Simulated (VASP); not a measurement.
# Mg16O17 (a cell with a defect) in VASP: single point with PBE

Aim: the single point of Mg16O17 (a cell with a defect) with PBE.

All numbers are computed with VASP 6.6.1; they aren't measurements. Logs are shortened: lines on timing, memory, paths and dates and some standing lists are left out, and cuts for length are marked.

## 1. The cell of the first run

The cell holds a defect, 33 atoms: a = 7.369 Å, b = 7.369 Å, c = 7.369 Å, α = 109.47°, β = 109.47°, γ = 109.47°.

## 2. Single point, PBE

Contents of INCAR:

```
SYSTEM = Mg16O17
  PREC = Accurate
  ENCUT = 620
  EDIFF = 1E-6
  ISMEAR = -1
  SIGMA = 0.01
  LREAL = Auto
  LASPH = .TRUE.
  NELM = 120
  ALGO = Normal
  ISIF = 2
  LWAVE = .FALSE.
  LCHARG = .TRUE.
  GGA = PE
  LELF = .TRUE.
  LVHAR = .TRUE.
  NBANDS = 153
  GGA_COMPAT = .FALSE.
```

Contents of KPOINTS:

```
Automatic mesh
0
G
  1 1 1
  0 0 0
```

Contents of POSCAR:

```
Mg16O17
1.0
   -4.2543812300      4.2543812300      4.2543812300
    4.2543812300     -4.2543812300      4.2543812300
    4.2543812300      4.2543812300     -4.2543812300
Mg O
16 17
Direct
   -0.0094504930      0.0146378513      0.0151321653
   -0.0080257265      0.2496813150      0.7502075690
   -0.0064603989      0.4847600364      0.4852261442
   -0.0079496872      0.7496740014      0.2501776269
    0.2584621454      0.0146038864      0.7502110947
    0.2417525474      0.2489085822      0.4999388595
    0.2416480669      0.4992660237      0.2493328507
    0.2585008114      0.7497159581      0.0151868148
    0.4920004548     -0.0000282062      0.4996859438
    0.4920618033      0.2496749686      0.2502124146
    0.4920500507      0.4992375824      0.0005468480
    0.4920475827      0.7496443848      0.7502005174
    0.7425701481      0.0001641837      0.2510734093
    0.7424583810      0.2504540478      0.0006543842
    0.7256408942      0.4849598305      0.7502035731
    0.7256054014      0.7496851663      0.4852069874
   -0.0079460439     -0.0016239729      0.5014941973
   -0.0080163244      0.2496494655      0.2501262681
   -0.0078999737      0.5010323205     -0.0011214322
    0.0892861922      0.7496101848      0.7502157958
    0.2407585133     -0.0016531194      0.2475729003
    0.2407429999      0.2470701245     -0.0010906404
    0.2484266084      0.4904115046      0.7502089793
    0.2484025156      0.7496563725      0.4908340102
    0.5077578579      0.0090377420      0.0095467467
    0.4919612011      0.2498134141      0.7501927607
    0.4763224992      0.4904048056      0.4909918475
    0.4920743786      0.7497136076      0.2502531960
    0.7355275258      0.0089439563      0.7501860617
    0.7434306728      0.2523591427      0.5015193479
    0.7433438211      0.5009864854      0.2527990422
    0.7355748888      0.7496693003      0.0094385053
    0.8950079446      0.7497858860      0.7501819483
```

Potentials or basis: VASP PAW PBE potentials, release 64 (Mg_sv, O).

Started as:

```bash
$ cat potpaw_PBE.64/Mg_sv/POTCAR potpaw_PBE.64/O/POTCAR > POTCAR
$ mpirun -np 1 vasp_gam > vasp.out
```

OUTCAR:

```text
SYSTEM = Mg16O17
   PREC = Accurate
   ENCUT = 620
   EDIFF = 1E-6
   ISMEAR = -1
   LREAL = Auto
   LASPH = .TRUE.
   NELM = 120
   ISIF = 2
   GGA = PE

 ion  position               nearest neighbor table
   1  0.991  0.015  0.015-  33 1.93  18 1.99  22 2.13
   2  0.992  0.250  0.750-  29 2.12  23 2.12  19 2.13  30 2.13  22 2.13
   3  0.994  0.485  0.485-  20 1.93  18 1.99  30 2.13  31 2.13
   4  0.992  0.750  0.250-  24 2.12  32 2.12  21 2.13  19 2.13  17 2.13  31 2.13
   5  0.258  0.015  0.750-  20 1.94  26 1.99  22 2.13  17 2.13
   6  0.242  0.249  0.500-  27 2.06  23 2.06  26 2.13
   7  0.242  0.499  0.249-  24 2.07  27 2.07  28 2.13  18 2.13
   8  0.259  0.750  0.015-  20 1.93  28 1.99  21 2.13  19 2.13
   9  0.492  1.000  0.500-  24 2.06  29 2.06  28 2.13
  10  0.492  0.250  0.250-  25 2.12  27 2.12  21 2.13  30 2.13  31 2.13  22 2.13
  11  0.492  0.499  0.001-  32 2.06  23 2.07  26 2.13
  12  0.492  0.750  0.750-
  13  0.743  0.000  0.251-  32 2.07  25 2.07  18 2.13
  14  0.742  0.250  0.001-  25 2.06  29 2.06  18 2.13
  15  0.726  0.485  0.750-  33 1.93  26 1.99
  16  0.726  0.750  0.485-  33 1.93  28 1.99  31 2.13  17 2.13
  17  0.992  0.998  0.501-  16 2.13   4 2.13   5 2.13
  18  0.992  0.250  0.250-   1 1.99   3 1.99  14 2.13  13 2.13   7 2.13
  19  0.992  0.501  0.999-   2 2.13   8 2.13   4 2.13
  20  0.089  0.750  0.750-  33 1.43   8 1.93   3 1.93   5 1.94
  21  0.241  0.998  0.248-   8 2.13   4 2.13  10 2.13
  22  0.241  0.247  0.999-   1 2.13  10 2.13   5 2.13   2 2.13
  23  0.248  0.490  0.750-   6 2.06  11 2.07   2 2.12
  24  0.248  0.750  0.491-   9 2.06   7 2.07   4 2.12
  25  0.508  0.009  0.010-  14 2.06  13 2.07  10 2.12
  26  0.492  0.250  0.750-   5 1.99  15 1.99   6 2.13  11 2.13
  27  0.476  0.490  0.491-   6 2.06   7 2.07  10 2.12
  28  0.492  0.750  0.250-  16 1.99   8 1.99   9 2.13   7 2.13
  29  0.736  0.009  0.750-  14 2.06   9 2.06   2 2.12
  30  0.743  0.252  0.502-   2 2.13   3 2.13  10 2.13
  31  0.743  0.501  0.253-  16 2.13   3 2.13  10 2.13   4 2.13
  32  0.736  0.750  0.009-  11 2.06  13 2.07   4 2.12
  33  0.895  0.750  0.750-  20 1.43  15 1.93   1 1.93  16 1.93

  LATTYP: Found a body centered cubic cell.
 ALAT       =     8.5087624600

  Lattice vectors:

 A1 = (  -4.2543812300,   4.2543812300,   4.2543812300)
 A2 = (   4.2543812300,  -4.2543812300,   4.2543812300)
 A3 = (   4.2543812300,   4.2543812300,  -4.2543812300)

Analysis of symmetry for initial positions (statically):
=====================================================================
 Subroutine PRICEL returns:
 Original cell was already a primitive cell.

 Routine SETGRP: Setting up the symmetry group for a
 body centered cubic supercell.

 Subroutine GETGRP returns: Found  1 space group operations
 (whereof  1 operations were pure point group operations)
 out of a pool of 48 trial point group operations.

The static configuration has the point symmetry C_1 .

Analysis of symmetry for dynamics (positions and initial velocities):
=====================================================================
 Subroutine PRICEL returns:
 Original cell was already a primitive cell.

 Routine SETGRP: Setting up the symmetry group for a
 body centered cubic supercell.

 Subroutine GETGRP returns: Found  1 space group operations
 (whereof  1 operations were pure point group operations)
 out of a pool of 48 trial point group operations.

The dynamic configuration has the point symmetry C_1 .

 Subroutine INISYM returns: Found  1 space group operations
 (whereof  1 operations are pure point group operations),
 and found     1 'primitive' translations

----------------------------------------------------------------------------------------

                                     Primitive cell

  volume of cell :     308.0131

  direct lattice vectors                    reciprocal lattice vectors
    -4.254381230  4.254381230  4.254381230     0.000000000  0.117525904  0.117525904
     4.254381230 -4.254381230  4.254381230     0.117525904  0.000000000  0.117525904
     4.254381230  4.254381230 -4.254381230     0.117525904  0.117525904  0.000000000

  length of vectors
     7.368804445  7.368804445  7.368804445     0.166206727  0.166206727  0.166206727

  position of ions in fractional coordinates (direct lattice)
     0.990549507  0.014637851  0.015132165
     0.991974273  0.249681315  0.750207569
     0.993539601  0.484760036  0.485226144
     0.992050313  0.749674001  0.250177627
     0.258462145  0.014603886  0.750211095
     0.241752547  0.248908582  0.499938859
[... 25 lines left out ...]
     0.735574889  0.749669300  0.009438505
     0.895007945  0.749785886  0.750181948

  ion indices of the primitive-cell ions
   primitive index   ion index
                 1           1
                 2           2
                 3           3
                 4           4
                 5           5
                 6           6
[... 25 lines left out ...]
                32          32
                33          33

----------------------------------------------------------------------------------------

 KPOINTS: Automatic mesh

Automatic generation of k-mesh.
 Grid dimensions read from file:
 generate k-points for:    1    1    1

 Generating k-lattice:

  Cartesian coordinates                     Fractional coordinates (reciprocal lattice)
     0.000000000  0.117525904  0.117525904     1.000000000  0.000000000  0.000000000
     0.117525904  0.000000000  0.117525904     0.000000000  1.000000000  0.000000000
     0.117525904  0.117525904  0.000000000     0.000000000  0.000000000  1.000000000

  Length of vectors
     0.166206727  0.166206727  0.166206727

  Shift w.r.t. Gamma in fractional coordinates (k-lattice)
     0.000000000  0.000000000  0.000000000

 Subroutine IBZKPT returns following result:
 ===========================================

 Found      1 irreducible k-points:

 Following reciprocal coordinates:
            Coordinates               Weight
  0.000000  0.000000  0.000000      1.000000
   k-points           NKPTS =      1   k-points in BZ     NKDIM =      1   number of bands    NBANDS=    153
   number of dos      NEDOS =    301   number of ions     NIONS =     33
   total plane-waves  NPLWV = 216000
   dimension x,y,z NGX =    60 NGY =   60 NGZ =   60
   dimension x,y,z NGXF=   120 NGYF=  120 NGZF=  120
   ions per type =              16  17
   NGX,Y,Z   is equivalent  to a cutoff of  13.54, 13.54, 13.54 a.u.
   NGXF,Y,Z  is equivalent  to a cutoff of  27.07, 27.07, 27.07 a.u.
 SYSTEM =  Mg16O17
   PREC   = accura    normal or accurate (medium, high low for compatibility)
   ISTART =      0    job   : 0-new  1-cont  2-samecut
   ICHARG =      2    charge: 1-file 2-atom 10-const
   ISPIN  =      1    spin polarized calculation?
   LNONCOLLINEAR =      F non collinear calculations
   LSORBIT =      F    spin-orbit coupling
   LASPH  =      T    aspherical Exc in radial PAW
   ENCUT  =  620.0 eV  45.57 Ry    6.75 a.u.  14.96 14.96 14.96*2*pi/ulx,y,z
   NELM   =    120;   NELMIN=  2; NELMDL= -5     # of ELM steps
   EDIFF  = 0.1E-05   stopping-criterion for ELM
   LREAL  =      T    real-space projection
   EDIFFG = 0.1E-04   stopping-criterion for IOM
   NSW    =      0    number of steps for IOM
   IBRION =     -1    ionic relax: 0-MD 1-quasi-New 2-CG
   NFREE  =      0    steps in history (QN), initial steepest desc. (CG)
   ISIF   =      2    stress and relaxation
   ISYM   =      2    0-nonsym 1-usesym 2-fastsym
   POTIM  = 0.5000    time-step for ionic-motion
   TEBEG  =    0.0;   TEEND  =   0.0 temperature during run
   PSTRESS=    0.0 pullay stress
   NELECT =     262.0000    total number of electrons
   NUPDOWN=      -1.0000    fix difference up-down
   EMIN   =  10.00;   EMAX   =-10.00  energy-range for DOS
   EFERMI =   0.00;   METHOD = LEGACY
   ISMEAR =    -1;   SIGMA  =   0.01  broadening in eV -4-tet -1-fermi 0-gaus
   EFERMI_NEDOS =   21; number of points for ismear=-14 and -15
   IALGO  =     38    algorithm
   IMIX   =      4    mixing-type and parameters
     AMIX     =   0.40;   BMIX     =  1.00
     AMIX_MAG =   1.60;   BMIX_MAG =  1.00
  volume/ion in A,a.u.               =       9.33        62.99
  Fermi-wavevector in a.u.,A,eV,Ry     =   1.551144  2.931238 32.736278  2.406049
  Thomas-Fermi vector in A             =   2.655706
   LORBIT       =      0    0 simple, 1 ext, 2 COOP (PROOUT), +10 PAW based schemes
   GGA     = PE    functional components
   LHFCALC =     F    Hartree Fock is set to
   AEXX    =    0.0000 exact exchange contribution
   IVDW    =     0    specifies the selected vdW correction
   LEPSILON=     F    determine dielectric tensor
   LRPA    =     F    only Hartree local field effects (RPA)
 non-spin polarized calculation
  energy-cutoff  :      620.00
  volume of cell :      308.01
 maximum number of plane-waves:      5417
 NGX is ok and might be reduce to    60
   NGX = 29   NGY = 29   NGZ = 29

 number of electron     261.9999935 magnetization

 Free energy of the ion-electron system (eV)
  ---------------------------------------------------
  ext. energy  EPLUGINS =         0.00000000
  ---------------------------------------------------
  free energy    TOTEN  =      -192.36310698 eV

  energy without entropy =     -192.36310698  energy(sigma->0) =     -192.36310698

 E-fermi :   3.5424     XC(G=0): -11.3542

 val. band max:        3.1315496301   @ k =   0.0000   0.0000   0.0000
 cond. band min:       7.6147027771   @ k =   0.0000   0.0000   0.0000
 fundamental gap:      4.4831531470
 Fermi energy:         3.5424389706

 k-point     1 :       0.0000    0.0000    0.0000
  band No.  band energies     occupation
      1     -69.4686      2.00000
      2     -69.4153      2.00000
      3     -69.4118      2.00000
      4     -69.4114      2.00000
      5     -69.4111      2.00000
      6     -69.4101      2.00000
[... 135 lines left out ...]
    142      12.2174      0.00000
    143      12.2435      0.00000
 [bands above 143 left out]

------------------------ aborting loop because EDIFF is reached ----------------------------------------

  FORCE on cell =-STRESS in cart. coord.  units (eV):
  Direction    XX          YY          ZZ          XY          YZ          ZX
  --------------------------------------------------------------------------------------
  -------------------------------------------------------------------------------------
  Total       12.4015536     12.3995089     12.3926081     -3.2071273      3.2085346     -3.2102114
  in kB       64.5085786     64.4979429     64.4620474    -16.6823635     16.6896838    -16.6984057
  external PRESSURE =      64.4895229 kB  Pullay stress =       0.0000000 kB

 VOLUME and BASIS-vectors are now :
 -----------------------------------------------------------------------------
  energy-cutoff  :      620.00
  volume of cell :      308.01
      direct lattice vectors                 reciprocal lattice vectors
    -4.254381230  4.254381230  4.254381230     0.000000000  0.117525904  0.117525904
     4.254381230 -4.254381230  4.254381230     0.117525904  0.000000000  0.117525904
     4.254381230  4.254381230 -4.254381230     0.117525904  0.117525904  0.000000000

 POSITION                                       TOTAL-FORCE (eV/Angst)
 -----------------------------------------------------------------------------------
     -4.08752      4.21628      4.21207         0.003477      0.000522     -0.000815
      0.03367      6.34967      2.09081        -0.000377     -0.000005      0.004500
     -0.10021      4.22888      4.22491        -0.006860      0.003764      0.000744
      0.03319      2.09551      6.34561        -0.000201     -0.000145     -0.000193
      2.15422      4.22915     -2.02996        -0.002357      0.001898      0.005491
      2.15738      2.09649     -0.03947        -0.009113     -0.009296     -0.009055
[... 25 lines left out ...]
      0.10012     -0.01981      6.27864        -0.007887      0.001415      0.013559
      2.57373      3.80939      3.80602         0.120906     -0.123580     -0.115422
 -----------------------------------------------------------------------------------
    total drift:                               -0.003459      0.007756     -0.004292

  FREE ENERGIE OF THE ION-ELECTRON SYSTEM (eV)
  ---------------------------------------------------
  free  energy   TOTEN  =      -192.3631069773 eV

  energy  without entropy=     -192.3631069773  energy(sigma->0) =     -192.36310698
```

Wall time 1.8 min (1 thread of AMD EPYC 7R13 (Zen 3), shared host); peak memory 0.41 GiB.

Results:

- Free energy: -192.3631 eV
- Pressure: 6.4 GPa
- Largest force: 0.208 eV/Å
- Band gap on the k mesh: 4.48 eV

Forces on the atoms (eV/Å):
```
Mg   0.003  0.001 -0.001
Mg   0.000  0.000  0.004
Mg  -0.007  0.004  0.001
Mg   0.000  0.000  0.000
Mg  -0.002  0.002  0.005
Mg  -0.009 -0.009 -0.009
Mg  -0.006 -0.007 -0.003
Mg  -0.004  0.006  0.002
Mg   0.011 -0.008  0.012
Mg   0.001  0.000 -0.001
Mg   0.005  0.006 -0.010
Mg   0.004 -0.005 -0.001
Mg   0.008  0.003 -0.003
Mg   0.009 -0.009  0.013
Mg  -0.006  0.006 -0.017
Mg   0.002  0.001 -0.002
O    0.001  0.001 -0.002
O    0.000  0.007  0.002
O    0.002 -0.003 -0.005
O   -0.111  0.111  0.117
O    0.002 -0.002  0.001
O   -0.001 -0.001 -0.001
O    0.007 -0.007  0.003
O    0.010  0.005 -0.009
O   -0.006 -0.008 -0.010
O   -0.010  0.012 -0.001
O   -0.002  0.007  0.015
O   -0.004  0.000  0.001
O   -0.012  0.011  0.000
O    0.002 -0.002 -0.004
O    0.002  0.000  0.002
O   -0.008  0.001  0.014
O    0.121 -0.124 -0.115
```

Caveat: the k points lie up to 1.04 Å⁻¹ apart.
